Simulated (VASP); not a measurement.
# Os (P6_3/mmc) in VASP: single point with r2SCAN

Aim: the single point of Os with r2SCAN.

Program: VASP 6.6.1. These are calculated values, not measurements. Logs are shortened: lines on timing, memory, paths and dates and some standing lists are left out, and cuts for length are marked.

**1. The cell of the first run**

It takes space group P6_3/mmc (No. 194, hexagonal). Conventional cell: a = 2.734 Å, b = 2.734 Å, c = 4.310 Å, α = 90.00°, β = 90.00°, γ = 120.00°. Os (site symmetry -6m2) has 12 Os at 2.67 to 2.73 Å within 3.5 Å.

**2. Single point, r2SCAN**

File POSCAR:

```
Os
1.0
    2.7338766842      0.0000000000      0.0000000000
   -1.3669383421      2.3676066593      0.0000000000
    0.0000000000      0.0000000000      4.3101583078
Os
2
Direct
    0.3333333333      0.6666666667      0.2500000000
    0.6666666667      0.3333333333      0.7500000000
```

File INCAR.step1:

```
PREC = Accurate ; ENCUT = 620
ISMEAR = -1 ; SIGMA = 0.05
LREAL = False ; LASPH = True
NELM = 120 ; NBANDS = 23
GGA = PE ; ALGO = Normal
EDIFF = 1E-5 ; LWAVE = True
LCHARG = False ; GGA_COMPAT = False
```

File INCAR.step2:

```
PREC = Accurate ; ENCUT = 620
EDIFF = 1E-6 ; ISMEAR = -1
SIGMA = 0.05 ; LREAL = False
LASPH = True ; NELM = 120
ALGO = Normal ; ISIF = 2
LWAVE = False ; LCHARG = False
METAGGA = R2SCAN ; LMIXTAU = True
NBANDS = 23 ; ISTART = 1
GGA_COMPAT = False
```

File KPOINTS:

```
regular mesh
0
Gamma
  20 20 12
```

Potentials or basis: VASP PAW PBE potentials, release 64 (Os_sv_GW).

Launch:

```
cat potpaw_PBE.64/Os_sv_GW/POTCAR > POTCAR
cp INCAR.step1 INCAR
mpirun -np 1 vasp_std > vasp.out
cp INCAR.step2 INCAR
mpirun -np 1 vasp_std > vasp.out
```

OUTCAR:

```text
PREC = Accurate
   ENCUT = 620
   EDIFF = 1E-6
   ISMEAR = -1
   LREAL = False
   LASPH = True
   NELM = 120
   ISIF = 2
   METAGGA = R2SCAN
   ISTART = 1

 ion  position               nearest neighbor table
   1  0.333  0.667  0.250-   2 2.67   2 2.67   2 2.67   2 2.67   2 2.67   2 2.67
   2  0.667  0.333  0.750-   1 2.67   1 2.67   1 2.67   1 2.67   1 2.67   1 2.67

  LATTYP: Found a hexagonal cell.
 ALAT       =     2.7338766842
 C/A-ratio  =     1.5765737836

  Lattice vectors:

 A1 = (   2.7338766842,   0.0000000000,   0.0000000000)
 A2 = (  -1.3669383421,   2.3676066593,   0.0000000000)
 A3 = (   0.0000000000,   0.0000000000,   4.3101583078)

Analysis of symmetry for initial positions (statically):
=====================================================================
 Subroutine PRICEL returns:
 Original cell was already a primitive cell.

 Routine SETGRP: Setting up the symmetry group for a
 hexagonal supercell.

 Subroutine GETGRP returns: Found 24 space group operations
 (whereof 12 operations were pure point group operations)
 out of a pool of 24 trial point group operations.

The static configuration has the point symmetry D_3d.
 The point group associated with its full space group is D_6h.

Analysis of symmetry for dynamics (positions and initial velocities):
=====================================================================
 Subroutine PRICEL returns:
 Original cell was already a primitive cell.

 Routine SETGRP: Setting up the symmetry group for a
 hexagonal supercell.

 Subroutine GETGRP returns: Found 24 space group operations
 (whereof 12 operations were pure point group operations)
 out of a pool of 24 trial point group operations.

The dynamic configuration has the point symmetry D_3d.
 The point group associated with its full space group is D_6h.

 Subroutine INISYM returns: Found 24 space group operations
 (whereof 12 operations are pure point group operations),
 and found     1 'primitive' translations

----------------------------------------------------------------------------------------

                                     Primitive cell

  volume of cell :      27.8986

  direct lattice vectors                    reciprocal lattice vectors
     2.733876684  0.000000000  0.000000000     0.365780946  0.211183728  0.000000000
    -1.366938342  2.367606659  0.000000000     0.000000000  0.422367455  0.000000000
     0.000000000  0.000000000  4.310158308     0.000000000  0.000000000  0.232010040

  length of vectors
     2.733876684  2.733876684  4.310158308     0.422367455  0.422367455  0.232010040

  position of ions in fractional coordinates (direct lattice)
     0.333333333  0.666666667  0.250000000
     0.666666667  0.333333333  0.750000000

  ion indices of the primitive-cell ions
   primitive index   ion index
                 1           1
                 2           2

----------------------------------------------------------------------------------------

 KPOINTS: regular mesh

Automatic generation of k-mesh.
 Grid dimensions read from file:
 generate k-points for:   20   20   12

 Generating k-lattice:

  Cartesian coordinates                     Fractional coordinates (reciprocal lattice)
     0.018289047  0.010559186  0.000000000     0.050000000  0.000000000  0.000000000
     0.000000000  0.021118373  0.000000000     0.000000000  0.050000000  0.000000000
     0.000000000  0.000000000  0.019334170     0.000000000  0.000000000  0.083333333

  Length of vectors
     0.021118373  0.021118373  0.019334170

  Shift w.r.t. Gamma in fractional coordinates (k-lattice)
     0.000000000  0.000000000  0.000000000

 Subroutine IBZKPT returns following result:
 ===========================================

 Found    308 irreducible k-points:

 Following reciprocal coordinates:
            Coordinates               Weight
  0.000000  0.000000  0.000000      1.000000
  0.050000 -0.000000  0.000000      6.000000
  0.100000 -0.000000  0.000000      6.000000
  0.150000  0.000000  0.000000      6.000000
  0.200000 -0.000000  0.000000      6.000000
  0.250000 -0.000000  0.000000      6.000000
[... 16 lines left out ...]
  0.200000  0.100000  0.000000     12.000000
  0.250000  0.100000  0.000000     12.000000
 [... further k-points ...]
   k-points           NKPTS =    308   k-points in BZ     NKDIM =    308   number of bands    NBANDS=     23
   number of dos      NEDOS =    301   number of ions     NIONS =      2
   total plane-waves  NPLWV =  20736
   dimension x,y,z NGX =    24 NGY =   24 NGZ =   36
   dimension x,y,z NGXF=    48 NGYF=   48 NGZF=   72
   ions per type =               2
   NGX,Y,Z   is equivalent  to a cutoff of  14.59, 14.59, 13.89 a.u.
   NGXF,Y,Z  is equivalent  to a cutoff of  29.19, 29.19, 27.77 a.u.
 SYSTEM =  unknown system
   PREC   = accura    normal or accurate (medium, high low for compatibility)
   ISTART =      1    job   : 0-new  1-cont  2-samecut
   ICHARG =      0    charge: 1-file 2-atom 10-const
   ISPIN  =      1    spin polarized calculation?
   LNONCOLLINEAR =      F non collinear calculations
   LSORBIT =      F    spin-orbit coupling
   LASPH  =      T    aspherical Exc in radial PAW
   ENCUT  =  620.0 eV  45.57 Ry    6.75 a.u.   5.55  5.55  8.75*2*pi/ulx,y,z
   NELM   =    120;   NELMIN=  2; NELMDL=  0     # of ELM steps
   EDIFF  = 0.1E-05   stopping-criterion for ELM
   LREAL  =      F    real-space projection
   EDIFFG = 0.1E-04   stopping-criterion for IOM
   NSW    =      0    number of steps for IOM
   IBRION =     -1    ionic relax: 0-MD 1-quasi-New 2-CG
   NFREE  =      0    steps in history (QN), initial steepest desc. (CG)
   ISIF   =      2    stress and relaxation
   ISYM   =      2    0-nonsym 1-usesym 2-fastsym
   POTIM  = 0.5000    time-step for ionic-motion
   TEBEG  =    0.0;   TEEND  =   0.0 temperature during run
   PSTRESS=    0.0 pullay stress
   NELECT =      32.0000    total number of electrons
   NUPDOWN=      -1.0000    fix difference up-down
   EMIN   =  10.00;   EMAX   =-10.00  energy-range for DOS
   EFERMI =   0.00;   METHOD = LEGACY
   ISMEAR =    -1;   SIGMA  =   0.05  broadening in eV -4-tet -1-fermi 0-gaus
   EFERMI_NEDOS =   21; number of points for ismear=-14 and -15
   IALGO  =     38    algorithm
   IMIX   =      4    mixing-type and parameters
     AMIX     =   0.40;   BMIX     =  1.00
     AMIX_MAG =   1.60;   BMIX_MAG =  1.00
  volume/ion in A,a.u.               =      13.95        94.13
  Fermi-wavevector in a.u.,A,eV,Ry     =   1.713685  3.238395 39.956438  2.936715
  Thomas-Fermi vector in A             =   2.791383
   LORBIT       =      0    0 simple, 1 ext, 2 COOP (PROOUT), +10 PAW based schemes
   METAGGA = R2SCAN    functional components
   LHFCALC =     F    Hartree Fock is set to
   AEXX    =    0.0000 exact exchange contribution
   IVDW    =     0    specifies the selected vdW correction
   LEPSILON=     F    determine dielectric tensor
   LRPA    =     F    only Hartree local field effects (RPA)
 non-spin polarized calculation
  energy-cutoff  :      620.00
  volume of cell :       27.90
 maximum number of plane-waves:      1014
 NGX is ok and might be reduce to    24

 number of electron      32.0000000 magnetization

 Free energy of the ion-electron system (eV)
  ---------------------------------------------------
  ext. energy  EPLUGINS =         0.00000000
  ---------------------------------------------------
  free energy    TOTEN  =      -108.19306861 eV

  energy without entropy =     -108.18562195  energy(sigma->0) =     -108.18934528

 E-fermi :  13.6754     XC(G=0): -16.0420

 val. band max:       13.6748603728   @ k =   0.1500   0.0000   0.3333
 cond. band min:      13.6973299770   @ k =   0.2500   0.0500   0.2500
 fundamental gap:      0.0224696042
 Fermi energy:        13.6753985533

 k-point     1 :       0.0000    0.0000    0.0000
  band No.  band energies     occupation
      1     -75.1417      2.00000
      2     -75.0079      2.00000
      3     -34.5215      2.00000
      4     -33.5132      2.00000
      5     -33.5132      2.00000
      6     -33.3206      2.00000
[... 15 lines left out ...]
     22      27.6082      0.00000
     23      30.1498      0.00000

 k-point     2 :       0.0500   -0.0000    0.0000
  band No.  band energies     occupation
      1     -75.1393      2.00000
      2     -75.0070      2.00000
      3     -34.5121      2.00000
      4     -33.5330      2.00000
      5     -33.5200      2.00000
      6     -33.3414      2.00000
[... 15 lines left out ...]
     22      27.8331      0.00000
     23      30.2883      0.00000

 k-point     3 :       0.1000   -0.0000    0.0000
  band No.  band energies     occupation
      1     -75.1325      2.00000
      2     -75.0047      2.00000
      3     -34.4847      2.00000
      4     -33.5907      2.00000
      5     -33.5394      2.00000
      6     -33.4013      2.00000
[... 15 lines left out ...]
     22      28.4636      0.00000
     23      30.6652      0.00000

 k-point     4 :       0.1500    0.0000    0.0000
  band No.  band energies     occupation
      1     -75.1219      2.00000
      2     -75.0014      2.00000
      3     -34.4405      2.00000
      4     -33.6803      2.00000
      5     -33.5690      2.00000
      6     -33.4935      2.00000
[... 15 lines left out ...]
     22      29.3075      0.00000
     23      31.0596      0.00000

 k-point     5 :       0.2000   -0.0000    0.0000
  band No.  band energies     occupation
      1     -75.1080      2.00000
      2     -74.9971      2.00000
      3     -34.3814      2.00000
      4     -33.7927      2.00000
      5     -33.6070      2.00000
      6     -33.6051      2.00000
[... 15 lines left out ...]
     22      29.5271      0.00000
     23      30.7125      0.00000

 k-point     6 :       0.2500   -0.0000    0.0000
  band No.  band energies     occupation
      1     -75.0921      2.00000
      2     -74.9930      2.00000
      3     -34.3107      2.00000
      4     -33.9173      2.00000
      5     -33.7298      2.00000
      6     -33.6443      2.00000
[... 15 lines left out ...]
     22      28.2301      0.00000
     23      29.8418      0.00000

 k-point     7 :       0.3000    0.0000    0.0000
  band No.  band energies     occupation
      1     -75.0753      2.00000
      2     -74.9894      2.00000
      3     -34.2322      2.00000
      4     -34.0415      2.00000
      5     -33.8496      2.00000
      6     -33.6823      2.00000
[... 353 lines left out ...]
     22      25.1888      0.00000
     23      26.0675      0.00000

 k-point    21 :       0.1000    0.1000    0.0000
  band No.  band energies     occupation
      1     -75.1157      2.00000
      2     -74.9995      2.00000
      3     -34.4147      2.00000
      4     -33.7117      2.00000
      5     -33.6325      2.00000
      6     -33.5029      2.00000
[... 15 lines left out ...]
     22      29.6855      0.00000
     23      31.4990      0.00000

 k-point    22 :       0.1500    0.1000    0.0000
  band No.  band energies     occupation
      1     -75.1024      2.00000
      2     -74.9955      2.00000
      3     -34.3569      2.00000
      4     -33.8052      2.00000
      5     -33.7195      2.00000
      6     -33.5609      2.00000
[... 15 lines left out ...]
     22      29.6148      0.00000
     23      30.6396      0.00000

 k-point    23 :       0.2000    0.1000    0.0000
  band No.  band energies     occupation
      1     -75.0869      2.00000
      2     -74.9917      2.00000
      3     -34.2874      2.00000
      4     -33.9171      2.00000
      5     -33.8101      2.00000
      6     -33.6223      2.00000
[... 15 lines left out ...]
     22      28.1057      0.00000
     23      29.4184      0.00000

 k-point    24 :       0.2500    0.1000    0.0000
  band No.  band energies     occupation
      1     -75.0708      2.00000
      2     -74.9886      2.00000
      3     -34.2103      2.00000
      4     -34.0335      2.00000
      5     -33.8965      2.00000
      6     -33.6817      2.00000
[... 15 lines left out ...]
     22      26.2025      0.00000
     23      28.0970      0.00000

 [... further k-points ...]

------------------------ aborting loop because EDIFF is reached ----------------------------------------

  FORCE on cell =-STRESS in cart. coord.  units (eV):
  Direction    XX          YY          ZZ          XY          YZ          ZX
  --------------------------------------------------------------------------------------
  -------------------------------------------------------------------------------------
  Total        0.2090423      0.2090423      0.2106492      0.0000000      0.0000000      0.0000000
  in kB       12.0050263     12.0050263     12.0973072      0.0000000      0.0000000      0.0000000
  external PRESSURE =      12.0357866 kB  Pullay stress =       0.0000000 kB

 VOLUME and BASIS-vectors are now :
 -----------------------------------------------------------------------------
  energy-cutoff  :      620.00
  volume of cell :       27.90
      direct lattice vectors                 reciprocal lattice vectors
     2.733876684  0.000000000  0.000000000     0.365780946  0.211183728  0.000000000
    -1.366938342  2.367606659  0.000000000     0.000000000  0.422367455  0.000000000
     0.000000000  0.000000000  4.310158308     0.000000000  0.000000000  0.232010040

 POSITION                                       TOTAL-FORCE (eV/Angst)
 -----------------------------------------------------------------------------------
     -0.00000      1.57840      1.07754        -0.000000     -0.000000      0.000000
      1.36694      0.78920      3.23262         0.000000      0.000000      0.000000
 -----------------------------------------------------------------------------------
    total drift:                               -0.000000      0.000000     -0.000000

  FREE ENERGIE OF THE ION-ELECTRON SYSTEM (eV)
  ---------------------------------------------------
  free  energy   TOTEN  =      -108.1930686057 eV

  energy  without entropy=     -108.1856219477  energy(sigma->0) =     -108.18934528
```

Run time: 12 min. Hardware: 1 thread of Intel Xeon Platinum 8259CL at 2.50GHz (Skylake/Cascade Lake), shared host; peak memory 0.34 GiB.

What came out:

- Free energy: -108.1931 eV
- Pressure: 1.2 GPa
- Band gap on the k mesh: zero (bands 16 and 17 overlap by 4.17 eV)

Caveat: the PAW data sets were made with another functional, which shifts forces and pressure a little; spin-orbit coupling is left out, which moves the levels of the heavy elements.

The gap in the log of VASP goes by the Fermi energy; the results here count the filled bands.